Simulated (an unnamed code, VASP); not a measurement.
SrTiO in VASP and in the unnamed code

File INCAR:

```
ALGO = Normal
EDIFF = 1E-7
EDIFFG = -0.04
ENCUT = 600
GGA = PE
IBRION = 2
ISIF = 3
ISMEAR = 0
ISPIN = 2
LASPH = T
LCHARG = F
LMAXMIX = 4
LORBIT = 11
LREAL = F
LWAVE = F
MAGMOM = 0 1 0
NELM = 150
NSW = 90
PREC = Accurate
SIGMA = 0.1
```

File KPOINTS:

```
k-points
0
Gamma
  6 6 4
```

File POSCAR:

```
SrTiO
1.0
    3.3942894100      0.0000000000      0.0000000000
    0.0000000000      3.3942894100      0.0000000000
    0.0000000000      0.0000000000      5.3730974500
Sr Ti O
1 1 1
Direct
    0.5000000000      0.5000000000      0.0000000000
    0.5000000000      0.5000000000      0.5000000000
    0.0000000000      0.0000000000      0.0000000000
```

Input for the unnamed code:

```yaml
crystal:
  lattice:
    - [3.39428941, 0.0, 0.0]
    - [0.0, 3.39428941, 0.0]
    - [0.0, 0.0, 5.37309745]
  atoms:
    - { symbol: Sr, position: [0.5, 0.5, 0.0] }
    - { symbol: Ti, position: [0.5, 0.5, 0.5], spin: 1.0 }
    - { symbol: O, position: [0.0, 0.0, 0.0] }
basis:
  ecutwfc: 420
kpoints:
  mp_grid: { grid: [6, 6, 4] }
hamiltonian:
  xc: pbe
scf:
  occupations: { method: gaussian, width: 0.1 }
  lower_state_search: "off"
output:
  forces: true
  stress: true
  eigenvalues: true
  populations: true
magnetization:
  spin_polarized: true
relax:
  adjacent_minimum: "off"
  f_tol: 0.04
  max_steps: 70
  cell: { stress_tol: 0.4 }
```

Alike in both runs: task relaxation of cell and atoms; functional PBE; k mesh 6 × 6 × 4; occupations gaussian, width 0.1 eV; collinear spin.

|  | VASP | unnamed code |
| --- | --- | --- |
| version | VASP 6.6.1 | unnamed code |
| potentials or method | VASP PAW PBE potentials, release 64 (Sr_sv, Ti_sv, O), cutoff 600 eV | scalar-relativistic, plane waves, PAW |
| valence electrons in the cell | 28 | 28 |

```csv
,VASP,unnamed code,unnamed code less VASP
"gap on the k mesh at the Fermi level, each at its own relaxed structure (eV)",none,none,-
net moment per atom (μB),0.93,0.94,+0.008
size of the moment on the site where the two differ most (μB),1.88,2.20,+0.317
relaxed volume (Å³/atom),27.54,29.62,+2.083
relaxed length of the cell vector where the two differ most in proportion (Å),7.188,7.791,+0.6027
```

Site moments also hang on the region over which each program counts them. A gap of «none» marks a metal or a gap that the smearing closes. One of these differences is far larger than is usual between the two programs; its cause wasn't traced.

Noted on VASP's run: the volume moved by over 15 %.

Cost of the runs:

|  | VASP | unnamed code |
| --- | --- | --- |
| wall time | not given | 84 s |
| run on | 1 core | 1 thread |
| processor | Intel Xeon 8259CL | Arm Neoverse V2 |
| launch command | `mpirun -np 1 vasp_std > vasp.out` | `dft run input.yaml --threads 1 --pin off --max-ram 2560MiB --backend cpu --events-out ev --progress --plain --runs-dir out` |

Each time is that of a single run on a shared host, so it is rough. The unnamed code's time covers its whole relaxation, of 14 steps. The unnamed code was a development build. These times show the scale of the cost.
